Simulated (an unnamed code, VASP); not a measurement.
# One calculation of Si4N, two programs

```
CELL_PARAMETERS angstrom
3.81552 0.00000 0.00000
-1.90776 3.30433 0.00000
0.00000 0.00000 28.98748
ATOMIC_POSITIONS crystal
Si 0.66667 0.33333 0.13799
Si 0.33333 0.66667 0.16547
Si 0.33333 0.66667 0.24688
Si 0.66667 0.33333 0.27436
Si 0.66667 0.33333 0.35563
Si 0.33333 0.66667 0.38271
Si 0.33333 0.66667 0.46576
Si 0.66667 0.33333 0.48943
N 0.33333 0.66667 0.61708
N 0.33333 0.66667 0.65502
```

Alike in both runs: task single point; functional PBE; dispersion D3(BJ); k mesh 9 × 9 × 1; occupations gaussian, width 0.05 eV; no spin polarisation.

|  | VASP | unnamed code |
| --- | --- | --- |
| version | VASP 6.6.1 | unnamed code |
| potentials or method | VASP PAW PBE potentials, release 64 (Si, N_h) | scalar-relativistic, plane waves, PAW |
| plane-wave cutoff (eV) | 1000 | 420 |
| valence electrons in the cell | 42 | 42 |

```tsv
	VASP	unnamed code	unnamed code less VASP
gap on the k mesh at the Fermi level (eV)	none	none	-
rms of the force components (eV/Å)	0.194	0.181	-0.0122
```

Atom by atom the forces differ by 0.020 eV/Å (rms over components). A gap of «none» marks a metal or a gap that the smearing closes.

How long it took:

|  | VASP | unnamed code |
| --- | --- | --- |
| wall time | not given | 17 s |
| run on | 1 core | 1 thread |
| processor | AMD EPYC 7R43 (Zen 3) | Arm Neoverse V1 |
| launch command | `mpirun -np 1 vasp_std > vasp.out` | `dft run input.yaml --threads 1 --pin off --max-ram 3072MiB --backend cpu --events-out ev --progress --plain --runs-dir out` |

Each run was timed once on a host shared with other jobs, which can slow it. A run may also have computed things that aren't shown. The unnamed code was a development build.
